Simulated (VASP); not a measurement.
# Rb2H3 (P6/mmm) in VASP: notebook

Runs on Rb2H3. Level: PBE. Tasks: single point.

Everything below comes from runs of VASP 6.6.1. Logs are shortened: lines on timing, memory, paths and dates and some standing lists are left out, and cuts for length are marked.

## (1) The cell of the first run

The structure is hexagonal, space group P6/mmm (No. 191). The conventional cell has a = 4.824 Å, b = 4.824 Å, c = 11.183 Å, α = 90.00°, β = 90.00°, γ = 120.00°. Rb (site symmetry -6m2) has 3 Rb at 2.79 Å within 3.7 Å. H (site symmetry mmm) has 4 H at 2.41 Å within 3.2 Å.

The cell was generated, and may not be a known phase.

## (2) Single point, PBE

INCAR reads:

```
SYSTEM = Rb2H3
PREC = Accurate ; ENCUT = 500
EDIFF = 1E-6 ; ISMEAR = 0
SIGMA = 0.1 ; LREAL = .FALSE.
LASPH = .TRUE. ; NELM = 120
ALGO = Normal ; ISIF = 2
LWAVE = .FALSE. ; LCHARG = .FALSE.
GGA = PE ; NBANDS = 18
GGA_COMPAT = .FALSE.
```

KPOINTS reads:

```
regular mesh
0
G
  6 6 2
  0 0 0
```

POSCAR reads:

```
Rb2H3
1.0
    4.8240717900      0.0000000000      0.0000000000
   -2.4120359000      4.1777687200      0.0000000000
    0.0000000000      0.0000000000     11.1832056200
Rb H
2 3
Direct
    0.3333333300      0.6666666700      0.5000000000
    0.6666666700      0.3333333300      0.5000000000
    0.5000000000      0.0000000000      0.0000000000
    0.0000000000      0.5000000000      0.0000000000
    0.5000000000      0.5000000000      0.0000000000
```

Potentials or basis: VASP PAW PBE potentials, release 64 (Rb_sv, H).

On the command line:

```bash
cat potpaw_PBE.64/Rb_sv/POTCAR potpaw_PBE.64/H/POTCAR > POTCAR
mpirun -np 1 vasp_std > vasp.out
```

OUTCAR:

```text
SYSTEM = Rb2H3
   PREC = Accurate
   ENCUT = 500
   EDIFF = 1E-6
   ISMEAR = 0
   LREAL = .FALSE.
   LASPH = .TRUE.
   NELM = 120
   ISIF = 2
   GGA = PE

 ion  position               nearest neighbor table
   1  0.333  0.667  0.500-   2 2.79   2 2.79   2 2.79   2 5.57   2 5.57   2 5.57
   2  0.667  0.333  0.500-   1 2.79   1 2.79   1 2.79   1 5.57   1 5.57   1 5.57
   3  0.500  0.000  0.000-
   4  0.000  0.500  0.000-
   5  0.500  0.500  0.000-

 -----------------------------------------------------------------------------
|                                                                             |
|           W    W    AA    RRRRR   N    N  II  N    N   GGGG   !!!           |
|           W    W   A  A   R    R  NN   N  II  NN   N  G    G  !!!           |
|           W    W  A    A  R    R  N N  N  II  N N  N  G       !!!           |
|           W WW W  AAAAAA  RRRRR   N  N N  II  N  N N  G  GGG   !            |
|           WW  WW  A    A  R   R   N   NN  II  N   NN  G    G                |
|           W    W  A    A  R    R  N    N  II  N    N   GGGG   !!!           |
|                                                                             |
|     The distance between some ions is very small. Please check the          |
|     nearest-neighbor list in the OUTCAR file.                               |
|     I HOPE YOU KNOW WHAT YOU ARE DOING!                                     |
|                                                                             |
 -----------------------------------------------------------------------------

  LATTYP: Found a hexagonal cell.
 ALAT       =     4.8240717900
 C/A-ratio  =     2.3182087885

  Lattice vectors:

 A1 = (   4.8240717900,   0.0000000000,   0.0000000000)
 A2 = (  -2.4120359000,   4.1777687200,   0.0000000000)
 A3 = (   0.0000000000,   0.0000000000,  11.1832056200)

Analysis of symmetry for initial positions (statically):
=====================================================================
 Subroutine PRICEL returns:
 Original cell was already a primitive cell.

 Routine SETGRP: Setting up the symmetry group for a
 hexagonal supercell.

 Subroutine GETGRP returns: Found 24 space group operations
 (whereof 24 operations were pure point group operations)
 out of a pool of 24 trial point group operations.

The static configuration has the point symmetry D_6h.

Analysis of symmetry for dynamics (positions and initial velocities):
=====================================================================
 Subroutine PRICEL returns:
 Original cell was already a primitive cell.

 Routine SETGRP: Setting up the symmetry group for a
 hexagonal supercell.

 Subroutine GETGRP returns: Found 24 space group operations
 (whereof 24 operations were pure point group operations)
 out of a pool of 24 trial point group operations.

The dynamic configuration has the point symmetry D_6h.

 Subroutine INISYM returns: Found 24 space group operations
 (whereof 24 operations are pure point group operations),
 and found     1 'primitive' translations

----------------------------------------------------------------------------------------

                                     Primitive cell

  volume of cell :     225.3847

  direct lattice vectors                    reciprocal lattice vectors
     4.824071790  0.000000000  0.000000000     0.207293764  0.119681111  0.000000000
    -2.412035900  4.177768720  0.000000000     0.000000000  0.239362221  0.000000000
     0.000000000  0.000000000 11.183205620     0.000000000  0.000000000  0.089419799

  length of vectors
     4.824071790  4.824071793 11.183205620     0.239362221  0.239362221  0.089419799

  position of ions in fractional coordinates (direct lattice)
     0.333333330  0.666666670  0.500000000
     0.666666670  0.333333330  0.500000000
     0.500000000  0.000000000  0.000000000
     0.000000000  0.500000000  0.000000000
     0.500000000  0.500000000  0.000000000

  ion indices of the primitive-cell ions
   primitive index   ion index
                 1           1
                 2           2
                 3           3
                 4           4
                 5           5

----------------------------------------------------------------------------------------

 KPOINTS: regular mesh

Automatic generation of k-mesh.
 Grid dimensions read from file:
 generate k-points for:    6    6    2

 Generating k-lattice:

  Cartesian coordinates                     Fractional coordinates (reciprocal lattice)
     0.034548961  0.019946852  0.000000000     0.166666667  0.000000000  0.000000000
     0.000000000  0.039893704  0.000000000     0.000000000  0.166666667  0.000000000
     0.000000000  0.000000000  0.044709900     0.000000000  0.000000000  0.500000000

  Length of vectors
     0.039893704  0.039893704  0.044709900

  Shift w.r.t. Gamma in fractional coordinates (k-lattice)
     0.000000000  0.000000000  0.000000000

 Subroutine IBZKPT returns following result:
 ===========================================

 Found     14 irreducible k-points:

 Following reciprocal coordinates:
            Coordinates               Weight
  0.000000  0.000000  0.000000      1.000000
  0.166667  0.000000  0.000000      6.000000
  0.333333  0.000000  0.000000      6.000000
  0.500000  0.000000  0.000000      3.000000
  0.166667  0.166667  0.000000      6.000000
  0.333333  0.166667  0.000000     12.000000
  0.333333  0.333333  0.000000      2.000000
  0.000000  0.000000  0.500000      1.000000
  0.166667  0.000000  0.500000      6.000000
  0.333333  0.000000  0.500000      6.000000
  0.500000  0.000000  0.500000      3.000000
  0.166667  0.166667  0.500000      6.000000
  0.333333  0.166667  0.500000     12.000000
  0.333333  0.333333  0.500000      2.000000
   k-points           NKPTS =     14   k-points in BZ     NKDIM =     14   number of bands    NBANDS=     18
   number of dos      NEDOS =    301   number of ions     NIONS =      5
   total plane-waves  NPLWV = 108864
   dimension x,y,z NGX =    36 NGY =   36 NGZ =   84
   dimension x,y,z NGXF=    72 NGYF=   72 NGZF=  168
   ions per type =               2   3
   NGX,Y,Z   is equivalent  to a cutoff of  12.41, 12.41, 12.49 a.u.
   NGXF,Y,Z  is equivalent  to a cutoff of  24.81, 24.81, 24.97 a.u.
 SYSTEM =  Rb2H3
   PREC   = accura    normal or accurate (medium, high low for compatibility)
   ISTART =      0    job   : 0-new  1-cont  2-samecut
   ICHARG =      2    charge: 1-file 2-atom 10-const
   ISPIN  =      1    spin polarized calculation?
   LNONCOLLINEAR =      F non collinear calculations
   LSORBIT =      F    spin-orbit coupling
   LASPH  =      T    aspherical Exc in radial PAW
   ENCUT  =  500.0 eV  36.75 Ry    6.06 a.u.   8.80  8.80 20.39*2*pi/ulx,y,z
   NELM   =    120;   NELMIN=  2; NELMDL= -5     # of ELM steps
   EDIFF  = 0.1E-05   stopping-criterion for ELM
   LREAL  =      F    real-space projection
   EDIFFG = 0.1E-04   stopping-criterion for IOM
   NSW    =      0    number of steps for IOM
   IBRION =     -1    ionic relax: 0-MD 1-quasi-New 2-CG
   NFREE  =      0    steps in history (QN), initial steepest desc. (CG)
   ISIF   =      2    stress and relaxation
   ISYM   =      2    0-nonsym 1-usesym 2-fastsym
   POTIM  = 0.5000    time-step for ionic-motion
   TEBEG  =    0.0;   TEEND  =   0.0 temperature during run
   PSTRESS=    0.0 pullay stress
   NELECT =      21.0000    total number of electrons
   NUPDOWN=      -1.0000    fix difference up-down
   EMIN   =  10.00;   EMAX   =-10.00  energy-range for DOS
   EFERMI =   0.00;   METHOD = LEGACY
   ISMEAR =     0;   SIGMA  =   0.10  broadening in eV -4-tet -1-fermi 0-gaus
   EFERMI_NEDOS =   21; number of points for ismear=-14 and -15
   IALGO  =     38    algorithm
   IMIX   =      4    mixing-type and parameters
     AMIX     =   0.40;   BMIX     =  1.00
     AMIX_MAG =   1.60;   BMIX_MAG =  1.00
  volume/ion in A,a.u.               =      45.08       304.19
  Fermi-wavevector in a.u.,A,eV,Ry     =   0.742175  1.402508  7.494416  0.550824
  Thomas-Fermi vector in A             =   1.836991
   LORBIT       =      0    0 simple, 1 ext, 2 COOP (PROOUT), +10 PAW based schemes
   GGA     = PE    functional components
   LHFCALC =     F    Hartree Fock is set to
   AEXX    =    0.0000 exact exchange contribution
   IVDW    =     0    specifies the selected vdW correction
   LEPSILON=     F    determine dielectric tensor
   LRPA    =     F    only Hartree local field effects (RPA)
 non-spin polarized calculation
 Gauss-broadening in eV      SIGMA  =   0.10
  energy-cutoff  :      500.00
  volume of cell :      225.38
 maximum number of plane-waves:      5751
 NGX is ok and might be reduce to    36

 number of electron      20.9999998 magnetization

 Free energy of the ion-electron system (eV)
  ---------------------------------------------------
  ext. energy  EPLUGINS =         0.00000000
  ---------------------------------------------------
  free energy    TOTEN  =        -2.07373923 eV

  energy without entropy =       -2.05171274  energy(sigma->0) =       -2.06272598

 E-fermi :  -1.5774     XC(G=0):  -4.9431

 val. band max:       -1.5844854178   @ k =   0.3333   0.0000   0.0000
 cond. band min:      -1.5003942958   @ k =   0.5000   0.0000   0.5000
 fundamental gap:      0.0840911220
 Fermi energy:        -1.5774347496

 k-point     1 :       0.0000    0.0000    0.0000
  band No.  band energies     occupation
      1     -32.0770      2.00000
      2     -30.7914      2.00000
      3     -17.0309      2.00000
      4     -17.0309      2.00000
      5     -16.0583      2.00000
      6     -14.8753      2.00000
[... 10 lines left out ...]
     17       2.1718      0.00000
     18       2.1718      0.00000

 k-point     2 :       0.1667    0.0000    0.0000
  band No.  band energies     occupation
      1     -32.0099      2.00000
      2     -30.8784      2.00000
      3     -17.1090      2.00000
      4     -16.9026      2.00000
      5     -15.9939      2.00000
      6     -14.9520      2.00000
[... 10 lines left out ...]
     17       1.1535      0.00000
     18       1.9070      0.00000

 k-point     3 :       0.3333    0.0000    0.0000
  band No.  band energies     occupation
      1     -31.8326      2.00000
      2     -31.0949      2.00000
      3     -17.2483      2.00000
      4     -16.6188      2.00000
      5     -15.8249      2.00000
      6     -15.1454      2.00000
[... 10 lines left out ...]
     17       1.3932      0.00000
     18       1.4241      0.00000

 k-point     4 :       0.5000    0.0000    0.0000
  band No.  band energies     occupation
      1     -31.6857      2.00000
      2     -31.2612      2.00000
      3     -17.3114      2.00000
      4     -16.4559      2.00000
      5     -15.6860      2.00000
      6     -15.2964      2.00000
[... 10 lines left out ...]
     17       1.3057      0.00000
     18       1.5701      0.00000

 k-point     5 :       0.1667    0.1667    0.0000
  band No.  band energies     occupation
      1     -31.8853      2.00000
      2     -31.0325      2.00000
      3     -17.2522      2.00000
      4     -16.6342      2.00000
      5     -15.8750      2.00000
      6     -15.0892      2.00000
[... 10 lines left out ...]
     17       1.1155      0.00000
     18       1.8412      0.00000

 k-point     6 :       0.3333    0.1667    0.0000
  band No.  band energies     occupation
      1     -31.6859      2.00000
      2     -31.2610      2.00000
      3     -17.3927      2.00000
      4     -16.2518      2.00000
      5     -15.6867      2.00000
      6     -15.2956      2.00000
[... 97 lines left out ...]
 k-point    11 :       0.5000    0.0000    0.5000
  band No.  band energies     occupation
      1     -31.6857      2.00000
      2     -31.2612      2.00000
      3     -17.3114      2.00000
      4     -16.4559      2.00000
      5     -15.6860      2.00000
      6     -15.2964      2.00000
[... 10 lines left out ...]
     17       1.2552      0.00000
     18       1.6894      0.00000

 k-point    12 :       0.1667    0.1667    0.5000
  band No.  band energies     occupation
      1     -31.8853      2.00000
      2     -31.0325      2.00000
      3     -17.2522      2.00000
      4     -16.6342      2.00000
      5     -15.8750      2.00000
      6     -15.0892      2.00000
[... 10 lines left out ...]
     17       1.0664      0.00000
     18       1.8406      0.00000

 k-point    13 :       0.3333    0.1667    0.5000
  band No.  band energies     occupation
      1     -31.6859      2.00000
      2     -31.2610      2.00000
      3     -17.3926      2.00000
      4     -16.2518      2.00000
      5     -15.6867      2.00000
      6     -15.2956      2.00000
[... 10 lines left out ...]
     17       1.5181      0.00000
     18       1.8567      0.00000

 k-point    14 :       0.3333    0.3333    0.5000
  band No.  band energies     occupation
      1     -31.4783      2.00000
      2     -31.4783      2.00000
      3     -17.4863      2.00000
      4     -15.6195      2.00000
      5     -15.6195      2.00000
      6     -15.4940      2.00000
[... 10 lines left out ...]
     17       1.4414      0.00000
     18       2.7304      0.00000

------------------------ aborting loop because EDIFF is reached ----------------------------------------

  FORCE on cell =-STRESS in cart. coord.  units (eV):
  Direction    XX          YY          ZZ          XY          YZ          ZX
  --------------------------------------------------------------------------------------
  -------------------------------------------------------------------------------------
  Total        5.2528492      5.2528492     -1.4223998     -0.0000000      0.0000000      0.0000000
  in kB       37.3405791     37.3405791    -10.1113183     -0.0000000      0.0000000      0.0000000
  external PRESSURE =      21.5232800 kB  Pullay stress =       0.0000000 kB

 VOLUME and BASIS-vectors are now :
 -----------------------------------------------------------------------------
  energy-cutoff  :      500.00
  volume of cell :      225.38
      direct lattice vectors                 reciprocal lattice vectors
     4.824071790  0.000000000  0.000000000     0.207293764  0.119681111  0.000000000
    -2.412035900  4.177768720  0.000000000     0.000000000  0.239362221  0.000000000
     0.000000000  0.000000000 11.183205620     0.000000000  0.000000000  0.089419799

 POSITION                                       TOTAL-FORCE (eV/Angst)
 -----------------------------------------------------------------------------------
     -0.00000      2.78518      5.59160         0.000000     -0.000000     -0.000000
      2.41204      1.39259      5.59160        -0.000000      0.000000      0.000000
      2.41204      0.00000      0.00000         0.000000      0.000000      0.000000
     -1.20602      2.08888      0.00000         0.000000      0.000000      0.000000
      1.20602      2.08888      0.00000         0.000000      0.000000      0.000000
 -----------------------------------------------------------------------------------
    total drift:                                0.000000     -0.000000      0.000000

  FREE ENERGIE OF THE ION-ELECTRON SYSTEM (eV)
  ---------------------------------------------------
  free  energy   TOTEN  =        -2.0737392267 eV

  energy  without entropy=       -2.0517127408  energy(sigma->0) =       -2.06272598
```

Run time: 77 s. Hardware: 1 thread of Intel Xeon 8481C, shared host; peak memory 0.32 GiB.

Results:

| Property | Result |
| --- | --- |
| Free energy | -2.0737 eV |
| Pressure | 2.2 GPa |
| Band gap on the k mesh | zero (an odd number of electrons rules out a gap without spin polarisation) |

Caveat: an odd number of electrons without spin polarisation forces a metal; a magnetic or distorted state may lie lower.

[end of part 1 of 2]

The gap in the log of VASP goes by the Fermi energy; the results here count the filled bands.